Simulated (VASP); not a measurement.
Set up this calculation in VASP 6.6.1, as the native input.

```yaml
Task: single point
Functional: PBE
Potentials_or_basis: VASP PAW PBE potentials, release 64 (Ta_sv_GW, Nb_sv, O)
Cutoff: 700 eV
k_mesh: 4 × 4 × 2
Occupations: gaussian, width 0.1 eV
Spin: no spin polarisation
Dipole_correction: no
Further_INCAR_settings: ALGO = Normal; EDIFF = 1e-06; NBANDS = 62
```

The structure of Ta2NbO2 lies in POSCAR:

```
Ta2NbO2
1.0
    4.1760500838      0.4509314633      0.1009313632
   -0.4541282207      4.1758927346      0.0893543603
   -0.1810524580     -0.1990289941      8.3661767388
Ta Nb O
4 2 4
Direct
    0.4999233628     -0.0000208678      0.0499869602
    0.4999931015      0.9999450533      0.5499926955
    0.0000977637      0.4999335012      0.0499973809
    1.0000089259      0.5001747700      0.5500323080
    0.4999339723      0.5000300331      0.8000201925
    0.4999850855      0.5000684172      0.3000278950
    0.5001021160      0.0000430464      0.2999636864
    0.5000695412      1.0000313469      0.7999810469
   -0.0000560290      0.4998684420      0.2999835132
    0.9999421601      0.4999262578      0.8000143212
```

The input as run:

INCAR

```
  PREC = Accurate
  ENCUT = 700
  EDIFF = 1E-6
  ISMEAR = 0
  SIGMA = 0.1
  LREAL = F
  LASPH = T
  NELM = 120
  ALGO = Normal
  ISIF = 2
  LWAVE = F
  LCHARG = F
  GGA = PE
  NBANDS = 62
  GGA_COMPAT = F
```

KPOINTS

```
Automatic mesh
0
Gamma
  4 4 2
```

Potentials or basis: VASP PAW PBE potentials, release 64 (Ta_sv_GW, Nb_sv, O).

The run is started by

```sh
$ cat potpaw_PBE.64/Ta_sv_GW/POTCAR potpaw_PBE.64/Nb_sv/POTCAR potpaw_PBE.64/O/POTCAR > POTCAR
$ mpirun -np 1 vasp_std > vasp.out
```

It gave:

```
Pressure               : -0.5 GPa
Largest force          : 0.006 eV/Å
Band gap on the k mesh : zero (bands 51 and 52 overlap by 0.92 eV)
```

Caveat: the k points lie up to 0.38 Å⁻¹ apart, too coarse for converged energies and pressures of a metal; spin-orbit coupling is left out, which moves the levels of the heavy elements.

Run time: 7.2 min on 1 thread of Intel(R) Xeon(R) Platinum 8488C (Sapphire Rapids), on a shared host, peak memory 0.44 GiB.
